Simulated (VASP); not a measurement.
# NiO (P4_2/mmc) in VASP: single point with PBE

Aim: the single point of NiO with PBE.

All numbers are computed with VASP 6.6.1; they aren't measurements. Logs are shortened: lines on timing, memory, paths and dates and some standing lists are left out, and cuts for length are marked.

## 1. The cell of the first run

It takes space group P4_2/mmc (No. 131, tetragonal). The conventional cell has a = 2.711 Å, b = 2.711 Å, c = 4.969 Å, α = 90.00°, β = 90.00°, γ = 90.00°. Ni (site symmetry mmm) has 4 O at 1.84 Å within 2.4 Å. Within 2.5 Å of O (site symmetry -4m2) lie 4 Ni at 1.84 Å and 2 O at 2.48 Å.

## 2. Single point, PBE (9.13 Å³/atom)

INCAR

```
ALGO = Normal ; EDIFF = 1E-6
ENCUT = 700 ; GGA = PE
GGA_COMPAT = False ; ISIF = 2
ISMEAR = 0 ; LASPH = True
LCHARG = True ; LELF = True
LREAL = False ; LVHAR = True
LWAVE = False ; NBANDS = 32
NELM = 120 ; PREC = Accurate
SIGMA = 0.1
```

KPOINTS

```
k-points
0
Gamma
  16 16 10
```

POSCAR

```
NiO
1.0
    2.7108583891      0.0000000000      0.0000000000
    0.0000000000      2.7108583891      0.0000000000
    0.0000000000      0.0000000000      4.9691816290
Ni O
2 2
Direct
    0.0000000000      0.5000000000      0.5000000000
    0.5000000000      0.0000000000      0.0000000000
    0.0000000000      0.0000000000      0.2500000000
    0.0000000000      0.0000000000      0.7500000000
```

Potentials or basis: VASP PAW PBE potentials, release 64 (Ni_sv_GW, O).

Command:

```
$ cat potpaw_PBE.64/Ni_sv_GW/POTCAR potpaw_PBE.64/O/POTCAR > POTCAR
$ mpirun -np 1 vasp_std > vasp.out
```

OUTCAR:

```text
EDIFF = 1E-6
   ENCUT = 700
   GGA = PE
   ISIF = 2
   ISMEAR = 0
   LASPH = True
   LREAL = False
   NELM = 120
   PREC = Accurate

 ion  position               nearest neighbor table
   1  0.000  0.500  0.500-   3 1.84   4 1.84   3 1.84   4 1.84
   2  0.500  0.000  0.000-   3 1.84   4 1.84   3 1.84   4 1.84
   3  0.000  0.000  0.250-   1 1.84   2 1.84   1 1.84   2 1.84
   4  0.000  0.000  0.750-   1 1.84   2 1.84   1 1.84   2 1.84

  LATTYP: Found a simple tetragonal cell.
 ALAT       =     2.7108583891
 C/A-ratio  =     1.8330657363

  Lattice vectors:

 A1 = (   2.7108583891,   0.0000000000,   0.0000000000)
 A2 = (   0.0000000000,   2.7108583891,   0.0000000000)
 A3 = (   0.0000000000,   0.0000000000,   4.9691816290)

Analysis of symmetry for initial positions (statically):
=====================================================================
 Subroutine PRICEL returns:
 Original cell was already a primitive cell.

 Routine SETGRP: Setting up the symmetry group for a
 simple tetragonal supercell.

 Subroutine GETGRP returns: Found 16 space group operations
 (whereof  8 operations were pure point group operations)
 out of a pool of 16 trial point group operations.

The static configuration has the point symmetry D_2h.
 The point group associated with its full space group is D_4h.

Analysis of symmetry for dynamics (positions and initial velocities):
=====================================================================
 Subroutine PRICEL returns:
 Original cell was already a primitive cell.

 Routine SETGRP: Setting up the symmetry group for a
 simple tetragonal supercell.

 Subroutine GETGRP returns: Found 16 space group operations
 (whereof  8 operations were pure point group operations)
 out of a pool of 16 trial point group operations.

The dynamic configuration has the point symmetry D_2h.
 The point group associated with its full space group is D_4h.

 Subroutine INISYM returns: Found 16 space group operations
 (whereof  8 operations are pure point group operations),
 and found     1 'primitive' translations

----------------------------------------------------------------------------------------

                                     Primitive cell

  volume of cell :      36.5173

  direct lattice vectors                    reciprocal lattice vectors
     2.710858389  0.000000000  0.000000000     0.368886846  0.000000000  0.000000000
     0.000000000  2.710858389  0.000000000     0.000000000  0.368886846  0.000000000
     0.000000000  0.000000000  4.969181629     0.000000000  0.000000000  0.201240380

  length of vectors
     2.710858389  2.710858389  4.969181629     0.368886846  0.368886846  0.201240380

  position of ions in fractional coordinates (direct lattice)
     0.000000000  0.500000000  0.500000000
     0.500000000  0.000000000  0.000000000
     0.000000000  0.000000000  0.250000000
     0.000000000  0.000000000  0.750000000

  ion indices of the primitive-cell ions
   primitive index   ion index
                 1           1
                 2           2
                 3           3
                 4           4

----------------------------------------------------------------------------------------

 KPOINTS: k-points

Automatic generation of k-mesh.
 Grid dimensions read from file:
 generate k-points for:   16   16   10

 Generating k-lattice:

  Cartesian coordinates                     Fractional coordinates (reciprocal lattice)
     0.023055428  0.000000000  0.000000000     0.062500000  0.000000000  0.000000000
     0.000000000  0.023055428  0.000000000     0.000000000  0.062500000  0.000000000
     0.000000000  0.000000000  0.020124038     0.000000000  0.000000000  0.100000000

  Length of vectors
     0.023055428  0.023055428  0.020124038

  Shift w.r.t. Gamma in fractional coordinates (k-lattice)
     0.000000000  0.000000000  0.000000000

 Subroutine IBZKPT returns following result:
 ===========================================

 Found    270 irreducible k-points:

 Following reciprocal coordinates:
            Coordinates               Weight
  0.000000  0.000000  0.000000      1.000000
  0.062500  0.000000  0.000000      4.000000
  0.125000  0.000000  0.000000      4.000000
  0.187500  0.000000  0.000000      4.000000
  0.250000  0.000000  0.000000      4.000000
  0.312500  0.000000  0.000000      4.000000
[... 16 lines left out ...]
  0.437500  0.125000  0.000000      8.000000
  0.500000  0.125000  0.000000      4.000000
 [... further k-points ...]
   k-points           NKPTS =    270   k-points in BZ     NKDIM =    270   number of bands    NBANDS=     32
   number of dos      NEDOS =    301   number of ions     NIONS =      4
   total plane-waves  NPLWV =  27648
   dimension x,y,z NGX =    24 NGY =   24 NGZ =   48
   dimension x,y,z NGXF=    48 NGYF=   48 NGZF=   96
   ions per type =               2   2
   NGX,Y,Z   is equivalent  to a cutoff of  14.72, 14.72, 16.06 a.u.
   NGXF,Y,Z  is equivalent  to a cutoff of  29.44, 29.44, 32.12 a.u.
 SYSTEM =  unknown system
   PREC   = accura    normal or accurate (medium, high low for compatibility)
   ISTART =      0    job   : 0-new  1-cont  2-samecut
   ICHARG =      2    charge: 1-file 2-atom 10-const
   ISPIN  =      1    spin polarized calculation?
   LNONCOLLINEAR =      F non collinear calculations
   LSORBIT =      F    spin-orbit coupling
   LASPH  =      T    aspherical Exc in radial PAW
   ENCUT  =  700.0 eV  51.45 Ry    7.17 a.u.   5.85  5.85 10.72*2*pi/ulx,y,z
   NELM   =    120;   NELMIN=  2; NELMDL= -5     # of ELM steps
   EDIFF  = 0.1E-05   stopping-criterion for ELM
   LREAL  =      F    real-space projection
   EDIFFG = 0.1E-04   stopping-criterion for IOM
   NSW    =      0    number of steps for IOM
   IBRION =     -1    ionic relax: 0-MD 1-quasi-New 2-CG
   NFREE  =      0    steps in history (QN), initial steepest desc. (CG)
   ISIF   =      2    stress and relaxation
   ISYM   =      2    0-nonsym 1-usesym 2-fastsym
   POTIM  = 0.5000    time-step for ionic-motion
   TEBEG  =    0.0;   TEEND  =   0.0 temperature during run
   PSTRESS=    0.0 pullay stress
   NELECT =      48.0000    total number of electrons
   NUPDOWN=      -1.0000    fix difference up-down
   EMIN   =  10.00;   EMAX   =-10.00  energy-range for DOS
   EFERMI =   0.00;   METHOD = LEGACY
   ISMEAR =     0;   SIGMA  =   0.10  broadening in eV -4-tet -1-fermi 0-gaus
   EFERMI_NEDOS =   21; number of points for ismear=-14 and -15
   IALGO  =     38    algorithm
   IMIX   =      4    mixing-type and parameters
     AMIX     =   0.40;   BMIX     =  1.00
     AMIX_MAG =   1.60;   BMIX_MAG =  1.00
  volume/ion in A,a.u.               =       9.13        61.61
  Fermi-wavevector in a.u.,A,eV,Ry     =   1.793311  3.388867 43.755875  3.215966
  Thomas-Fermi vector in A             =   2.855497
   LORBIT       =      0    0 simple, 1 ext, 2 COOP (PROOUT), +10 PAW based schemes
   GGA     = PE    functional components
   LHFCALC =     F    Hartree Fock is set to
   AEXX    =    0.0000 exact exchange contribution
   IVDW    =     0    specifies the selected vdW correction
   LEPSILON=     F    determine dielectric tensor
   LRPA    =     F    only Hartree local field effects (RPA)
 non-spin polarized calculation
 Gauss-broadening in eV      SIGMA  =   0.10
  energy-cutoff  :      700.00
  volume of cell :       36.52
 maximum number of plane-waves:      1568
 NGX is ok and might be reduce to    24
   NGX = 11   NGY = 11   NGZ = 21

 number of electron      48.0000016 magnetization

 Free energy of the ion-electron system (eV)
  ---------------------------------------------------
  ext. energy  EPLUGINS =         0.00000000
  ---------------------------------------------------
  free energy    TOTEN  =       -25.98529903 eV

  energy without entropy =      -25.97836111  energy(sigma->0) =      -25.98183007

 E-fermi :   7.0718     XC(G=0): -12.8495

 val. band max:        7.0689127361   @ k =   0.3750   0.3125   0.1000
 cond. band min:       7.0801481706   @ k =   0.5000   0.5000   0.4000
 fundamental gap:      0.0112354344
 Fermi energy:         7.0718347311

 k-point     1 :       0.0000    0.0000    0.0000
  band No.  band energies     occupation
      1     -96.6750      2.00000
      2     -96.6728      2.00000
      3     -57.4147      2.00000
      4     -57.4147      2.00000
      5     -57.4062      2.00000
      6     -57.3826      2.00000
[... 24 lines left out ...]
     31      23.6307      0.00000
     32      23.9938      0.00000

 k-point     2 :       0.0625    0.0000    0.0000
  band No.  band energies     occupation
      1     -96.6748      2.00000
      2     -96.6727      2.00000
      3     -57.4168      2.00000
      4     -57.4147      2.00000
      5     -57.4057      2.00000
      6     -57.3826      2.00000
[... 24 lines left out ...]
     31      23.4640      0.00000
     32      23.6873      0.00000

 k-point     3 :       0.1250    0.0000    0.0000
  band No.  band energies     occupation
      1     -96.6743      2.00000
      2     -96.6723      2.00000
      3     -57.4227      2.00000
      4     -57.4143      2.00000
      5     -57.4044      2.00000
      6     -57.3827      2.00000
[... 24 lines left out ...]
     31      22.9816      0.00000
     32      23.8161      0.00000

 k-point     4 :       0.1875    0.0000    0.0000
  band No.  band energies     occupation
      1     -96.6737      2.00000
      2     -96.6720      2.00000
      3     -57.4316      2.00000
      4     -57.4138      2.00000
      5     -57.4026      2.00000
      6     -57.3828      2.00000
[... 654 lines left out ...]
     31      21.3619      0.00000
     32      22.9154      0.00000

 k-point    23 :       0.4375    0.1250    0.0000
  band No.  band energies     occupation
      1     -96.6702      2.00000
      2     -96.6696      2.00000
      3     -57.4668      2.00000
      4     -57.4195      2.00000
      5     -57.3909      2.00000
      6     -57.3856      2.00000
[... 24 lines left out ...]
     31      21.3416      0.00000
     32      22.1815      0.00000

 k-point    24 :       0.5000    0.1250    0.0000
  band No.  band energies     occupation
      1     -96.6701      2.00000
      2     -96.6695      2.00000
      3     -57.4690      2.00000
      4     -57.4194      2.00000
      5     -57.3897      2.00000
      6     -57.3864      2.00000
[... 24 lines left out ...]
     31      21.3408      0.00000
     32      21.8272      0.00000

 [... further k-points ...]

------------------------ aborting loop because EDIFF is reached ----------------------------------------

  FORCE on cell =-STRESS in cart. coord.  units (eV):
  Direction    XX          YY          ZZ          XY          YZ          ZX
  --------------------------------------------------------------------------------------
  -------------------------------------------------------------------------------------
  Total        4.5468754      4.5468754      4.6280151      0.0000000      0.0000000      0.0000000
  in kB      199.4918237    199.4918237    203.0517850      0.0000000      0.0000000      0.0000000
  external PRESSURE =     200.6784775 kB  Pullay stress =       0.0000000 kB

 VOLUME and BASIS-vectors are now :
 -----------------------------------------------------------------------------
  energy-cutoff  :      700.00
  volume of cell :       36.52
      direct lattice vectors                 reciprocal lattice vectors
     2.710858389  0.000000000  0.000000000     0.368886846  0.000000000  0.000000000
     0.000000000  2.710858389  0.000000000     0.000000000  0.368886846  0.000000000
     0.000000000  0.000000000  4.969181629     0.000000000  0.000000000  0.201240380

 POSITION                                       TOTAL-FORCE (eV/Angst)
 -----------------------------------------------------------------------------------
      0.00000      1.35543      2.48459         0.000000     -0.000000     -0.000000
      1.35543      0.00000      0.00000         0.000000     -0.000000     -0.000000
      0.00000      0.00000      1.24230         0.000000     -0.000000      0.000000
      0.00000      0.00000      3.72689         0.000000      0.000000      0.000000
 -----------------------------------------------------------------------------------
    total drift:                                0.000000      0.000000     -0.000000

  FREE ENERGIE OF THE ION-ELECTRON SYSTEM (eV)
  ---------------------------------------------------
  free  energy   TOTEN  =       -25.9852990328 eV

  energy  without entropy=      -25.9783611078  energy(sigma->0) =      -25.98183007
```

It took 3.7 min on 1 thread of Intel Xeon Platinum 8559C (Emerald Rapids), shared host; peak memory 0.54 GiB.

Results:

```
Free energy            : -25.9853 eV
Pressure               : 20.1 GPa
Band gap on the k mesh : zero (bands 24 and 25 overlap by 0.39 eV)
```

Caveat: the cell stands under pressure; the run has no spin polarisation; semilocal functionals often make such compounds metallic where correlation or magnetic order opens a gap, which also shifts bond lengths.
